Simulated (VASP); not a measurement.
# CoSi (P2_13) in VASP: notebook

CoSi is run at these levels: r2SCAN; tasks: single point.

Everything below comes from runs of VASP 6.6.1. Logs are shortened: lines on timing, memory, paths and dates and some standing lists are left out, and cuts for length are marked.

## (1) The cell of the first run

It takes space group P2_13 (No. 198, cubic). Conventional cell: a = 4.438 Å, b = 4.438 Å, c = 4.438 Å, α = 90.00°, β = 90.00°, γ = 90.00°. Co (site symmetry 3) has 7 Si at 2.28 to 2.47 Å and 6 Co at 2.72 Å within 3.0 Å. Si (site symmetry 3) has 7 Co at 2.28 to 2.47 Å and 6 Si at 2.75 Å within 3.0 Å.

## (2) Single point, r2SCAN, collinear spin, ferromagnetic start

POSCAR reads:

```
CoSi
1.0
    4.4380000000      0.0000000000      0.0000000000
    0.0000000000      4.4380000000      0.0000000000
    0.0000000000      0.0000000000      4.4380000000
Co Si
4 4
Direct
    0.1400000000      0.1400000000      0.1400000000
    0.3600000000      0.8600000000      0.6400000000
    0.6400000000      0.3600000000      0.8600000000
    0.8600000000      0.6400000000      0.3600000000
    0.8430000000      0.8430000000      0.8430000000
    0.6570000000      0.1570000000      0.3430000000
    0.3430000000      0.6570000000      0.1570000000
    0.1570000000      0.3430000000      0.6570000000
```

INCAR.step1 reads:

```
ALGO     = Normal         # electronic algorithm
EDIFF    = 1E-4           # SCF threshold, eV
ENCUT    = 520            # plane-wave cutoff, eV
GGA      = PE             # functional
ISMEAR   = 0              # smearing method
ISPIN    = 2              # spin polarisation
LASPH    = T              # aspherical terms in the spheres
LCHARG   = F              # write CHGCAR
LMAXMIX  = 4              # l up to which the mixer works
LREAL    = F              # projectors in reciprocal space
LWAVE    = T              # write WAVECAR
MAGMOM   = 3 3 3 3 0 0 0 0 # initial moments
NBANDS   = 40             # bands
NELM     = 150            # most SCF steps
PREC     = Accurate       # precision mode
SIGMA    = 0.1            # smearing width, eV
```

INCAR.step2 reads:

```
ALGO     = Normal         # electronic algorithm
EDIFF    = 1E-7           # SCF threshold, eV
ENCUT    = 520            # plane-wave cutoff, eV
ISIF     = 2              # what is computed and relaxed
ISMEAR   = 0              # smearing method
ISPIN    = 2              # spin polarisation
ISTART   = 1            
LASPH    = T              # aspherical terms in the spheres
LCHARG   = F              # write CHGCAR
LMAXMIX  = 4              # l up to which the mixer works
LMIXTAU  = T            
LORBIT   = 11             # projections on sites
LREAL    = F              # projectors in reciprocal space
LWAVE    = F              # write WAVECAR
MAGMOM   = 3 3 3 3 0 0 0 0 # initial moments
METAGGA  = R2SCAN         # meta-GGA
NBANDS   = 40             # bands
NELM     = 150            # most SCF steps
PREC     = Accurate       # precision mode
SIGMA    = 0.1            # smearing width, eV
```

KPOINTS reads:

```
k-points
0
Gamma
  4 4 4
```

Potentials or basis: VASP PAW PBE potentials, release 64 (Co, Si).

Started as:

```bash
$ cat potpaw_PBE.64/Co/POTCAR potpaw_PBE.64/Si/POTCAR > POTCAR
$ cp INCAR.step1 INCAR
$ mpirun -np 1 vasp_std > vasp.out
$ cp INCAR.step2 INCAR
$ mpirun -np 1 vasp_std > vasp.out
```

OUTCAR:

```text
EDIFF = 1E-7
   ENCUT = 520
   ISIF = 2
   ISMEAR = 0
   ISPIN = 2
   ISTART = 1
   LASPH = T
   LORBIT = 11
   LREAL = F
   METAGGA = R2SCAN
   NELM = 150
   PREC = Accurate

 ion  position               nearest neighbor table
   1  0.140  0.140  0.140-   5 2.28   6 2.33   7 2.33   8 2.33   7 2.47   8 2.47   6 2.47   2 2.72
                             4 2.72   2 2.72   4 2.72   3 2.72   3 2.72
   2  0.360  0.860  0.640-   6 2.28   5 2.33   7 2.33   8 2.33   7 2.47   8 2.47   5 2.47   1 2.72
                             3 2.72   1 2.72   3 2.72   4 2.72   4 2.72
   3  0.640  0.360  0.860-   7 2.28   6 2.33   5 2.33   8 2.33   8 2.47   6 2.47   5 2.47   4 2.72
                             2 2.72   2 2.72   4 2.72   1 2.72   1 2.72
   4  0.860  0.640  0.360-   8 2.28   6 2.33   7 2.33   5 2.33   6 2.47   5 2.47   7 2.47   3 2.72
                             1 2.72   1 2.72   3 2.72   2 2.72   2 2.72
   5  0.843  0.843  0.843-   1 2.28   2 2.33   3 2.33   4 2.33   3 2.47   4 2.47   2 2.47   6 2.75
                             7 2.75   8 2.75   6 2.75   8 2.75   7 2.75
   6  0.657  0.157  0.343-   2 2.28   1 2.33   3 2.33   4 2.33   3 2.47   4 2.47   1 2.47   8 2.75
                             5 2.75   5 2.75   7 2.75   7 2.75   8 2.75
   7  0.343  0.657  0.157-   3 2.28   2 2.33   1 2.33   4 2.33   4 2.47   2 2.47   1 2.47   8 2.75
                             5 2.75   8 2.75   6 2.75   6 2.75   5 2.75
   8  0.157  0.343  0.657-   4 2.28   2 2.33   3 2.33   1 2.33   2 2.47   1 2.47   3 2.47   7 2.75
                             5 2.75   7 2.75   5 2.75   6 2.75   6 2.75

  LATTYP: Found a simple cubic cell.
 ALAT       =     4.4380000000

  Lattice vectors:

 A1 = (   4.4380000000,   0.0000000000,   0.0000000000)
 A2 = (   0.0000000000,   4.4380000000,   0.0000000000)
 A3 = (   0.0000000000,   0.0000000000,   4.4380000000)

Analysis of symmetry for initial positions (statically):
=====================================================================
 Subroutine PRICEL returns:
 Original cell was already a primitive cell.

 Routine SETGRP: Setting up the symmetry group for a
 simple cubic supercell.

 Subroutine GETGRP returns: Found 12 space group operations
 (whereof  3 operations were pure point group operations)
 out of a pool of 48 trial point group operations.

The static configuration has the point symmetry C_3 .
 The point group associated with its full space group is T   .

Analysis of symmetry for dynamics (positions and initial velocities):
=====================================================================
 Subroutine PRICEL returns:
 Original cell was already a primitive cell.

 Routine SETGRP: Setting up the symmetry group for a
 simple cubic supercell.

 Subroutine GETGRP returns: Found 12 space group operations
 (whereof  3 operations were pure point group operations)
 out of a pool of 48 trial point group operations.
[... 165 lines left out ...]

 E-fermi :  11.9874     XC(G=0): -13.8725

 val. band max:       11.9646171149   @ k =   0.0000   0.0000   0.0000
 cond. band min:      12.2587149741   @ k =   0.5000   0.5000   0.2500
 fundamental gap:      0.2940978591
 Fermi energy:        11.9873874035

 spin component 1

 k-point     1 :       0.0000    0.0000    0.0000
  band No.  band energies     occupation
      1      -2.4261      1.00000
      2       3.3854      1.00000
      3       3.3854      1.00000
      4       3.3854      1.00000
      5       6.1745      1.00000
      6       6.1745      1.00000
[... 440 lines left out ...]
     37      20.1129      0.00000
     38      20.1129      0.00000
 Fermi energy:        11.9873874035

 spin component 2

 k-point     1 :       0.0000    0.0000    0.0000
  band No.  band energies     occupation
      1      -2.4261      1.00000
      2       3.3854      1.00000
      3       3.3854      1.00000
      4       3.3854      1.00000
      5       6.1745      1.00000
      6       6.1745      1.00000
[... 440 lines left out ...]
     37      20.1129      0.00000
     38      20.1129      0.00000
 [bands above 38 left out]

------------------------ aborting loop because EDIFF is reached ----------------------------------------

  FORCE on cell =-STRESS in cart. coord.  units (eV):
  Direction    XX          YY          ZZ          XY          YZ          ZX
  --------------------------------------------------------------------------------------
  -------------------------------------------------------------------------------------
  Total       -4.1098168     -4.1098168     -4.1098168     -0.0000000      0.0000000      0.0000000
  in kB      -75.3305532    -75.3305532    -75.3305532     -0.0000000      0.0000000      0.0000000
  external PRESSURE =     -75.3305532 kB  Pullay stress =       0.0000000 kB

 VOLUME and BASIS-vectors are now :
 -----------------------------------------------------------------------------
  energy-cutoff  :      520.00
  volume of cell :       87.41
      direct lattice vectors                 reciprocal lattice vectors
     4.438000000  0.000000000  0.000000000     0.225326724  0.000000000  0.000000000
     0.000000000  4.438000000  0.000000000     0.000000000  0.225326724  0.000000000
     0.000000000  0.000000000  4.438000000     0.000000000  0.000000000  0.225326724

 POSITION                                       TOTAL-FORCE (eV/Angst)
 -----------------------------------------------------------------------------------
      0.62132      0.62132      0.62132         0.138569      0.138569      0.138569
      1.59768      3.81668      2.84032        -0.138569     -0.138569      0.138569
      2.84032      1.59768      3.81668         0.138569     -0.138569     -0.138569
      3.81668      2.84032      1.59768        -0.138569      0.138569     -0.138569
      3.74123      3.74123      3.74123        -0.021700     -0.021700     -0.021700
      2.91577      0.69677      1.52223         0.021700      0.021700     -0.021700
      1.52223      2.91577      0.69677        -0.021700      0.021700      0.021700
      0.69677      1.52223      2.91577         0.021700     -0.021700      0.021700
 -----------------------------------------------------------------------------------
    total drift:                               -0.000000      0.000000      0.000000

  FREE ENERGIE OF THE ION-ELECTRON SYSTEM (eV)
  ---------------------------------------------------
  free  energy   TOTEN  =       -91.8735673619 eV

  energy  without entropy=      -91.8647378068  energy(sigma->0) =      -91.86915258

 total charge

# of ion       s       p       d       tot
------------------------------------------
    1        0.451   0.647   7.568   8.666
    2        0.451   0.647   7.568   8.666
    3        0.451   0.647   7.568   8.666
    4        0.451   0.647   7.568   8.666
    5        0.714   0.889   0.000   1.603
    6        0.714   0.889   0.000   1.603
    7        0.714   0.889   0.000   1.603
    8        0.714   0.889   0.000   1.603
--------------------------------------------------
tot          4.662   6.145  30.271  41.079

 magnetization (x)

# of ion       s       p       d       tot
------------------------------------------
    1        0.000  -0.000  -0.000  -0.000
    2        0.000  -0.000  -0.000  -0.000
    3        0.000  -0.000  -0.000  -0.000
    4        0.000  -0.000  -0.000  -0.000
    5       -0.000  -0.000   0.000  -0.000
    6       -0.000  -0.000   0.000  -0.000
    7       -0.000  -0.000   0.000  -0.000
    8       -0.000  -0.000   0.000  -0.000
--------------------------------------------------
tot         -0.000  -0.000  -0.000  -0.000
```

OUTCAR.step1:

```text
EDIFF = 1E-4
   ENCUT = 520
   GGA = PE
   ISMEAR = 0
[... 1165 lines left out ...]
      3.74123      3.74123      3.74123        -0.018853     -0.018853     -0.018853
      2.91577      0.69677      1.52223         0.018853      0.018853     -0.018853
      1.52223      2.91577      0.69677        -0.018853      0.018853      0.018853
      0.69677      1.52223      2.91577         0.018853     -0.018853      0.018853
 -----------------------------------------------------------------------------------
    total drift:                               -0.000000      0.000000      0.000000

  FREE ENERGIE OF THE ION-ELECTRON SYSTEM (eV)
  ---------------------------------------------------
  free  energy   TOTEN  =       -54.7385305897 eV

  energy  without entropy=      -54.7300233969  energy(sigma->0) =      -54.73427699
```

Wall time 7.4 min (1 thread of Intel Xeon 8259CL, shared host); peak memory 0.29 GiB.

What came out:

```yaml
Free_energy: -91.8736 eV
Pressure: -7.5 GPa
Largest_force: 0.240 eV/Å
Band_gap_on_the_k_mesh: zero (filled and empty bands overlap)
Net_moment: 0.00 μB per cell
Valence_electrons_inside_the_program's_atomic_spheres: Co 8.67; Si 1.60
```

Forces in eV/Å, atoms in the order of the input:
```
Co   0.139  0.139  0.139
Co  -0.139 -0.139  0.139
Co   0.139 -0.139 -0.139
Co  -0.139  0.139 -0.139
Si  -0.022 -0.022 -0.022
Si   0.022  0.022 -0.022
Si  -0.022  0.022  0.022
Si   0.022 -0.022  0.022
```

Caveat: the cell stands under tension; the moments typed at the start vanished in this run; the PAW data sets were made with another functional, which shifts forces and pressure a little.

## (3) Single point, r2SCAN (10.21 Å³/atom)

This run uses another cell than the first one, of 10.21 Å³/atom.

POSCAR reads:

```
CoSi
1.0
    4.3387816610      0.0000000000      0.0000000000
    0.0000000000      4.3387816610      0.0000000000
    0.0000000000      0.0000000000      4.3387816610
Co Si
4 4
Direct
    0.1465820865      0.1465820865      0.1465820865
    0.3534179135      0.8534179135      0.6465820865
    0.6465820865      0.3534179135      0.8534179135
    0.8534179135      0.6465820865      0.3534179135
    0.8439502294      0.8439502294      0.8439502294
    0.6560497706      0.1560497706      0.3439502294
    0.3439502294      0.6560497706      0.1560497706
    0.1560497706      0.3439502294      0.6560497706
```

INCAR.step1 reads:

```
PREC = Accurate ; ENCUT = 520
ISMEAR = 0 ; SIGMA = 0.1
LREAL = F ; LASPH = T
NELM = 80 ; NBANDS = 36
GGA = PE ; ALGO = Normal
EDIFF = 1E-4 ; LWAVE = T
LCHARG = F
```

INCAR.step2 reads:

```
PREC = Accurate ; ENCUT = 520
EDIFF = 1E-6 ; ISMEAR = 0
SIGMA = 0.1 ; LREAL = F
LASPH = T ; NELM = 80
ALGO = Normal ; ISIF = 2
LWAVE = F ; LCHARG = F
METAGGA = R2SCAN ; LMIXTAU = T
NBANDS = 36 ; ISTART = 1
```

KPOINTS reads:

```
regular mesh
0
Gamma
  8 8 8
```

Potentials or basis: VASP PAW PBE potentials, release 64 (Co, Si).

Started as:

```bash
$ cat potpaw_PBE.64/Co/POTCAR potpaw_PBE.64/Si/POTCAR > POTCAR
$ cp INCAR.step1 INCAR
$ mpirun -np 1 vasp_std > vasp.out
$ cp INCAR.step2 INCAR
$ mpirun -np 1 vasp_std > vasp.out
```

Wall time 5.9 min (1 thread of Intel Xeon 8259CL, shared host); peak memory 0.25 GiB.

It converged, with:

```
Free energy            : -91.9024 eV
Pressure               : 8.2 GPa
Largest force          : 0.007 eV/Å
Band gap on the k mesh : zero (bands 26 and 27 overlap by 0.22 eV)
```

Forces in eV/Å, atoms in the order of the input:
```
Co   0.001  0.001  0.001
Co  -0.001 -0.001  0.001
Co   0.001 -0.001 -0.001
Co  -0.001  0.001 -0.001
Si   0.004  0.004  0.004
Si  -0.004 -0.004  0.004
Si   0.004 -0.004 -0.004
Si  -0.004  0.004 -0.004
```

Levels at points of the mesh, in eV from the Fermi level:
```
           k point  band 22  band 23  band 24  band 25  band 26  band 27  band 28  band 29  band 30  band 31
(0.00, 0.00, 0.00)    -1.09    -0.94    -0.94    -0.02    -0.02    -0.02     2.99     2.99     2.99     3.22
(0.50, 0.00, 0.00)    -1.23    -0.77    -0.77    -0.56    -0.56     1.11     1.11     1.80     1.80     4.69
(0.50, 0.50, 0.00)    -1.71    -1.18    -1.18    -0.07    -0.07     0.70     0.70     2.39     2.39     2.85
(0.50, 0.50, 0.50)    -1.43    -1.43    -1.43    -0.24    -0.24    -0.24    -0.24     6.29     6.29     6.29
```

Caveat: the cell stands under pressure; the PAW data sets were made with another functional, which shifts forces and pressure a little; the run has no spin polarisation.

(Part 1 of 3 ends here.)

The gap in the log of VASP goes by the Fermi energy; the results here count the filled bands.